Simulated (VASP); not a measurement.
## V: single point with PBE

V:

```
CELL_PARAMETERS angstrom
0.00000 1.90829 1.90829
1.90829 0.00000 1.90829
1.90829 1.90829 0.00000
ATOMIC_POSITIONS crystal
V 0.00000 0.00000 0.00000
```

```yaml
Program: VASP 6.6.1
Task: single point
Functional: PBE
Potentials_or_basis: VASP PAW PBE potentials, release 64 (V_sv)
Cutoff: 520 eV
k_mesh: 19 × 19 × 19
Occupations: fermi-dirac, width 0.05 eV
Spin: collinear spin, ferromagnetic start
Starting_moments: "[1.5] μB"
```

* Pressure: 0.2 GPa
* Net moment: 0.00 μB per cell
* Valence electrons inside the program's atomic spheres: V 11.59

Levels at points of the mesh, in eV from the Fermi level:
Spin up:
```
           k point  band 2  band 3  band 4  band 5  band 6  band 7  band 8  band 9  band 10  band 11
(0.00, 0.00, 0.00)  -37.43  -37.43  -37.43   -6.82    0.16    0.16    0.16    1.90     1.90    17.63
```
Spin down:
| k point | band 2 | band 3 | band 4 | band 5 | band 6 | band 7 | band 8 | band 9 | band 10 | band 11 |
| --- | --- | --- | --- | --- | --- | --- | --- | --- | --- | --- |
| (0.00, 0.00, 0.00) | -37.43 | -37.43 | -37.43 | -6.82 | 0.17 | 0.17 | 0.17 | 1.90 | 1.90 | 17.63 |

Run time: 32 s on 1 thread of Intel(R) Xeon(R) 6975P-C (Granite Rapids) (shared host), peak memory 0.18 GiB.
